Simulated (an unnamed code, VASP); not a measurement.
# One calculation of Al3Cu, two programs

The input INCAR:

```
SYSTEM = Al3Cu
PREC     = Accurate       ! precision mode
ENCUT    = 520            ! plane-wave cutoff, eV
EDIFF    = 1E-6           ! SCF threshold, eV
ISMEAR   = 0              ! smearing method
SIGMA    = 0.15           ! smearing width, eV
LREAL    = .False.        ! projectors in reciprocal space
LASPH    = .True.         ! aspherical terms in the spheres
NELM     = 80             ! most SCF steps
ALGO     = Fast           ! electronic algorithm
ISIF     = 2              ! what is computed and relaxed
LWAVE    = .False.        ! write WAVECAR
LCHARG   = .False.        ! write CHGCAR
NBANDS   = 18             ! bands
```

KPOINTS

```
Automatic mesh
0
Gamma
  12 12 12
  0 0 0
```

Contents of POSCAR:

```
Al3Cu
1.0
    4.0024247686      0.0000000000      0.0000000000
    0.0000000000      4.0024247686      0.0000000000
    0.0000000000      0.0000000000      3.7666819498
Al Cu
3 1
Direct
    0.0000000000      0.5000000000      0.5000000000
    0.5000000000      0.0000000000      0.5000000000
    0.5000000000      0.5000000000      0.0000000000
    0.0000000000      0.0000000000      0.0000000000
```

Input for the unnamed code:

```yaml
crystal:
  lattice:
    - [4.0024247686, 0.0, 0.0]
    - [0.0, 4.0024247686, 0.0]
    - [0.0, 0.0, 3.7666819498]
  atoms:
    - { symbol: Al, position: [0.0, 0.5, 0.5] }
    - { symbol: Al, position: [0.5, 0.0, 0.5] }
    - { symbol: Al, position: [0.5, 0.5, 0.0] }
    - { symbol: Cu, position: [0.0, 0.0, 0.0] }
basis:
  ecutwfc: 520.0
kpoints:
  mp_grid: { grid: [12, 12, 12] }
hamiltonian:
  xc: lda
  pseudopotentials: { kind: paw, paw: { folder: soft_1 } }
scf:
  occupations: { method: gaussian, width: 0.15 }
output:
  forces: true
  stress: true
  eigenvalues: true
```

Alike in both runs: task single point; functional LDA; k mesh 12 × 12 × 12; occupations gaussian, width 0.15 eV; no spin polarisation.

```csv
,VASP,unnamed code
version,VASP 6.6.1,unnamed code
potentials or method,"VASP PAW LDA potentials, release 64 (Al, Cu), cutoff 520 eV","scalar-relativistic, plane waves, PAW"
valence electrons in the cell,20,28
```

|  | VASP | unnamed code | unnamed code less VASP |
| --- | --- | --- | --- |
| gap on the k mesh at the Fermi level (eV) | none | none | - |
| pressure (GPa) | -4.6 | -4.7 | -0.18 |
| traceless stress, the component that is largest in VASP (GPa) | 4.08 | 4.05 | -0.030 |

LDA's correlation is that of Perdew and Zunger in VASP and of Perdew and Wang (1992) in the unnamed code. A gap of «none» marks a metal or a gap that the smearing closes. VASP's potentials hold 20 valence electrons a cell and the unnamed code's 28, so a difference there can come from the potentials and not from the codes.

Run times:

- unnamed code: 17 s of wall time on 2 threads of an Arm Neoverse N1, started by `dft run input.yaml --threads 2 --pin off --max-ram 4096MiB --backend cpu --events-out ev --progress --plain --runs-dir out`.

Each run was timed once on a host shared with other jobs, which can slow it. A run may also have computed things that aren't shown. The unnamed code was a development build.
